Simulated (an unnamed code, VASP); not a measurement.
# Two plane-wave programs on MgH4

```
CELL_PARAMETERS angstrom
-2.06080 2.06080 2.90026
2.06080 -2.06080 2.90026
2.06080 2.06080 -2.90026
ATOMIC_POSITIONS crystal
Mg 0.00000 0.00000 0.00000
H 0.43659 0.43659 0.00000
H 0.56341 0.56341 0.00000
H 0.50000 0.00000 0.50000
H 0.00000 0.50000 0.50000
```

Alike in both runs: functional PBE; k mesh 12 × 12 × 12; occupations gaussian, width 0.1 eV; no spin polarisation.

The unnamed code relaxed the structure, and its values are those at the end. VASP's run is a single point on that final structure, the one shown.

```csv
,VASP,unnamed code
version,VASP 6.6.1,unnamed code
potentials or method,"VASP PAW PBE potentials, release 64 (Mg, H), cutoff 520 eV","scalar-relativistic, plane waves, PAW"
valence electrons in the cell,6,14
```

```tsv
	VASP	unnamed code	unnamed code less VASP
gap on the k mesh at the Fermi level (eV)	none	none	-
pressure (GPa)	-0.2	0.0	+0.25
```

A gap of «none» marks a metal or a gap that the smearing closes. VASP's potentials hold 6 valence electrons a cell and the unnamed code's 14, so a difference there can come from the potentials and not from the codes.

How long it took:

- unnamed code: 168 s of wall time on 2 threads of an Arm Neoverse V1, started by `dft run input.yaml --threads 2 --pin off --max-ram 5120MiB --backend cpu --events-out ev --progress --plain --runs-dir out`.

Each time is that of a single run on a shared host, so it is rough. The unnamed code's time covers its whole relaxation, of 34 steps. The unnamed code was a development build.
